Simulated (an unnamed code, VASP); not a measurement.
## Te2Pb in VASP and in the unnamed code

```xyz
6
Lattice="5.3345 0.0000 0.0000 0.0000 6.4415 0.0000 0.0000 0.0000 4.0382" Properties=species:S:1:pos:R:3 pbc="T T T"
Te    1.1716    2.3648    0.0000
Te    4.1629    4.0767    0.0000
Te    3.8388    0.8560    2.0191
Te    1.4956    5.5855    2.0191
Pb    0.0000    0.0000    0.0000
Pb    2.6672    3.2207    2.0191
```

Alike in both runs: task single point; functional r2SCAN; k mesh 4 × 4 × 4; occupations gaussian, width 0.1 eV; no spin polarisation.

```csv
,VASP,unnamed code
version,VASP 6.6.1,unnamed code
potentials or method,"VASP PAW PBE potentials, release 64 (Te, Pb_d), cutoff 520 eV","scalar-relativistic, plane waves, PAW"
valence electrons in the cell,52,92
```

VASP gave:

* gap on the k mesh at the Fermi level (eV): none
* rms of the force components (eV/Å): 0.713

Task: What did the unnamed code give for the same quantities?

Result: gap on the k mesh at the Fermi level (eV): none; rms of the force components (eV/Å): 0.704.

VASP's potentials were made for PBE, not for r2SCAN. Atom by atom the forces differ by 0.009 eV/Å (rms over components). A gap of «none» marks a metal or a gap that the smearing closes. VASP's potentials hold 52 valence electrons a cell and the unnamed code's 92, so a difference there can come from the potentials and not from the codes.

The k mesh is coarse, so the values compare programs but aren't converged. Neither program's run includes spin-orbit coupling.

Run times:

- unnamed code: 33 s of wall time on 1 thread of an Arm Neoverse V1, started by `dft run input.yaml --threads 1 --pin off --max-ram 2560MiB --backend cpu --events-out ev --progress --plain --runs-dir out`.

Each run was timed once on a shared host, so it is rough. A time includes anything else that the run computed. The unnamed code was a development build.
